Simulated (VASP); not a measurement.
Here is a VASP 6.6.1 calculation.

The input INCAR:

```
SYSTEM = SiC
PREC = Accurate
ENCUT = 600
EDIFF = 1E-6
ISMEAR = 0
SIGMA = 0.01
LREAL = Auto
LASPH = .True.
NELM = 120
ALGO = Normal
ISIF = 2
LWAVE = .False.
LCHARG = .True.
GGA = PE
LELF = .True.
LVHAR = .True.
NBANDS = 86
GGA_COMPAT = .False.
```

File KPOINTS:

```
regular mesh
0
Gamma
  2 2 2
  0 0 0
```

Contents of POSCAR:

```
SiC
1.0
    3.0941201773     -5.3591733635      0.0000000000
   -6.1882403647      0.0000000058      0.0000000000
    0.0000000000      0.0000000000    -10.1293391983
Si C
16 16
Direct
    0.3333333333      0.1666666667      0.0621558118
    0.8333333333      0.1666666667      0.0621558118
    0.3333333333      0.6666666667      0.0621558118
    0.8333333333      0.6666666667      0.0621558118
    0.1666666667      0.3333333333      0.5621558118
    0.6666666667      0.3333333333      0.5621558118
    0.1666666667      0.8333333333      0.5621558118
    0.6666666667      0.8333333333      0.5621558118
    0.5000000000      0.5000000000      0.3121004437
    1.0000000000      0.5000000000      0.3121004437
    0.5000000000      1.0000000000      0.3121004437
    1.0000000000      1.0000000000      0.3121004437
    0.0000000000      0.0000000000      0.8121004437
    0.5000000000      0.0000000000      0.8121004437
    0.0000000000      0.5000000000      0.8121004437
    0.5000000000      0.5000000000      0.8121004437
    0.3333333333      0.1666666667      0.2501925539
    0.8333333333      0.1666666667      0.2501925539
    0.3333333333      0.6666666667      0.2501925539
    0.8333333333      0.6666666667      0.2501925539
    0.1666666667      0.3333333333      0.7501925539
    0.6666666667      0.3333333333      0.7501925539
    0.1666666667      0.8333333333      0.7501925539
    0.6666666667      0.8333333333      0.7501925539
    0.0000000000      0.0000000000      0.4995521906
    0.5000000000      0.0000000000      0.4995521906
    0.0000000000      0.5000000000      0.4995521906
    0.5000000000      0.5000000000      0.4995521906
    0.5000000000      0.5000000000      0.9995521906
    1.0000000000      0.5000000000      0.9995521906
    0.5000000000      1.0000000000      0.9995521906
    1.0000000000      1.0000000000      0.9995521906
```

Potentials or basis: VASP PAW PBE potentials, release 64 (Si, C).

Command:

```bash
$ cat potpaw_PBE.64/Si/POTCAR potpaw_PBE.64/C/POTCAR > POTCAR
$ mpirun -np 1 vasp_std > vasp.out
```

Task: Predict the band gap on the k mesh.

Result: 2.20 eV.

Task: What does it give for the largest force?

Result: 0.041 eV/Å.

Task: Estimate the pressure.

Result: 0.0 GPa.

Forces on the atoms (eV/Å):
```
Si   0.000  0.000  0.039
Si   0.000  0.000  0.039
Si   0.000  0.000  0.039
Si   0.000  0.000  0.039
Si   0.000  0.000  0.039
Si   0.000  0.000  0.039
Si   0.000  0.000  0.039
Si   0.000  0.000  0.039
Si   0.000  0.000  0.032
Si   0.000  0.000  0.032
Si   0.000  0.000  0.032
Si   0.000  0.000  0.032
Si   0.000  0.000  0.032
Si   0.000  0.000  0.032
Si   0.000  0.000  0.032
Si   0.000  0.000  0.032
C    0.000  0.000 -0.041
C    0.000  0.000 -0.041
C    0.000  0.000 -0.041
C    0.000  0.000 -0.041
C    0.000  0.000 -0.041
C    0.000  0.000 -0.041
C    0.000  0.000 -0.041
C    0.000  0.000 -0.041
C    0.000  0.000 -0.030
C    0.000  0.000 -0.030
C    0.000  0.000 -0.030
C    0.000  0.000 -0.030
C    0.000  0.000 -0.030
C    0.000  0.000 -0.030
C    0.000  0.000 -0.030
C    0.000  0.000 -0.030
```

Caveat: the k points lie up to 0.59 Å⁻¹ apart. A k mesh can miss the band edges.

Run time: the PBE single point behind this (32 atoms in its input) took 5.5 min of wall time on one MPI rank of Intel Xeon (Emerald Rapids). The host was shared, so the time is rough.
